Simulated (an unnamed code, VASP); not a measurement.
# Si2Se: VASP beside the unnamed code

Contents of INCAR:

```
  ALGO = Normal
  EDIFF = 1E-6
  EDIFFG = -0.04
  ENCUT = 600
  GGA = PE
  IBRION = 2
  ISIF = 3
  ISMEAR = 0
  LASPH = True
  LCHARG = False
  LREAL = False
  LWAVE = False
  NELM = 100
  NSW = 90
  PREC = Accurate
  SIGMA = 0.1
```

KPOINTS

```
k-points
0
Gamma
  4 4 6
```

POSCAR

```
Si2Se
1.0
    4.7880727875      0.0000000000      0.0000000000
    0.0000000000      5.8438058864      0.0000000000
    0.0000000000      0.0000000000      3.6480964963
Si Se
4 2
Direct
    0.2004000000      0.3787000000      0.0000000000
    0.7996000000      0.6213000000      0.0000000000
    0.7004000000      0.1213000000      0.5000000000
    0.2996000000      0.8787000000      0.5000000000
    0.0000000000      0.0000000000      0.0000000000
    0.5000000000      0.5000000000      0.5000000000
```

Input for the unnamed code:

```yaml
crystal:
  lattice:
    - [4.7880727875, 0.0, 0.0]
    - [0.0, 5.8438058864, 0.0]
    - [0.0, 0.0, 3.6480964963]
  atoms:
    - { symbol: Si, position: [0.2004, 0.3787, 0.0] }
    - { symbol: Si, position: [0.7996, 0.6213, 0.0] }
    - { symbol: Si, position: [0.7004, 0.1213, 0.5] }
    - { symbol: Si, position: [0.2996, 0.8787, 0.5] }
    - { symbol: Se, position: [0.0, 0.0, 0.0] }
    - { symbol: Se, position: [0.5, 0.5, 0.5] }
basis:
  ecutwfc: 420
kpoints:
  mp_grid: { grid: [4, 4, 6] }
hamiltonian:
  xc: pbe
scf:
  occupations: { method: gaussian, width: 0.1 }
  lower_state_search: "off"
output:
  forces: true
  stress: true
  eigenvalues: true
relax:
  adjacent_minimum: "off"
  f_tol: 0.04
  max_steps: 70
  cell: { stress_tol: 0.4 }
```

Alike in both runs: task relaxation of cell and atoms; functional PBE; k mesh 4 × 4 × 6; occupations gaussian, width 0.1 eV; no spin polarisation.

|  | VASP | unnamed code |
| --- | --- | --- |
| version | VASP 6.6.1 | unnamed code |
| potentials or method | VASP PAW PBE potentials, release 64 (Si, Se) | scalar-relativistic, plane waves, PAW |
| plane-wave cutoff (eV) | 600 | 420 |
| valence electrons in the cell | 28 | 48 |

The unnamed code gave:

* gap on the k mesh at the Fermi level, each at its own relaxed structure (eV): none
* relaxed volume (Å³/atom): 19.50
* relaxed length of the cell vector where the two differ most in proportion (Å): 4.960

Task: Which values does VASP return?

Result: gap on the k mesh at the Fermi level, each at its own relaxed structure (eV): none; relaxed volume (Å³/atom): 19.46; relaxed length of the cell vector where the two differ most in proportion (Å): 4.943.

A gap of «none» marks a metal or a gap that the smearing closes. VASP's potentials hold 28 valence electrons a cell and the unnamed code's 48, so a difference there can come from the potentials and not from the codes.

How long it took:

- unnamed code: 112 s of wall time on 1 thread of an Arm Neoverse V1, started by `dft run input.yaml --threads 1 --pin off --max-ram 2560MiB --backend cpu --events-out ev --progress --plain --runs-dir out`.

Each time is that of a single run on a shared host, so it is rough. The unnamed code's time covers its whole relaxation, of 12 steps. The unnamed code was a development build.
